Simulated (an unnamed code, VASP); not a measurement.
**One calculation of Ru, two programs**

```
Ru
1.0
     2.67406    0.00000    0.00000
    -1.33703    2.31580    0.00000
     0.00000    0.00000    4.22676
Ru
2
Cartesian
  0.0000 1.5439 1.0567
  1.3370 0.7719 3.1701
```

Alike in both runs: functional LDA; k mesh 18 × 18 × 10; occupations gaussian, width 0.1 eV; no spin polarisation.

The unnamed code relaxed the structure, and its values are those at the end. VASP's run is a single point on that final structure, the one shown.

```csv
,VASP,unnamed code
version,VASP 6.6.1,unnamed code
potentials or method,"VASP PAW LDA potentials, release 64 (Ru_pv), cutoff 520 eV","scalar-relativistic, plane waves, PAW"
valence electrons in the cell,28,32
```

|  | VASP | unnamed code | unnamed code less VASP |
| --- | --- | --- | --- |
| gap on the k mesh at the Fermi level (eV) | none | none | - |
| pressure (GPa) | 0.9 | 0.0 | -0.94 |

LDA's correlation is that of Perdew and Zunger in VASP and of Perdew and Wang (1992) in the unnamed code. A gap of «none» marks a metal or a gap that the smearing closes. VASP's potentials hold 28 valence electrons a cell and the unnamed code's 32, so a difference there can come from the potentials and not from the codes.

Time and hardware:

- unnamed code: 22 s of wall time on 2 threads of an Arm Neoverse N1, started by `dft run input.yaml --threads 2 --pin off --max-ram 4096MiB --backend cpu --events-out ev --progress --plain --runs-dir out`.

Each run was timed once on a host shared with other jobs, which can slow it. The unnamed code's time covers its whole relaxation, of 4 steps. The unnamed code was a development build. These times show the scale of the cost.
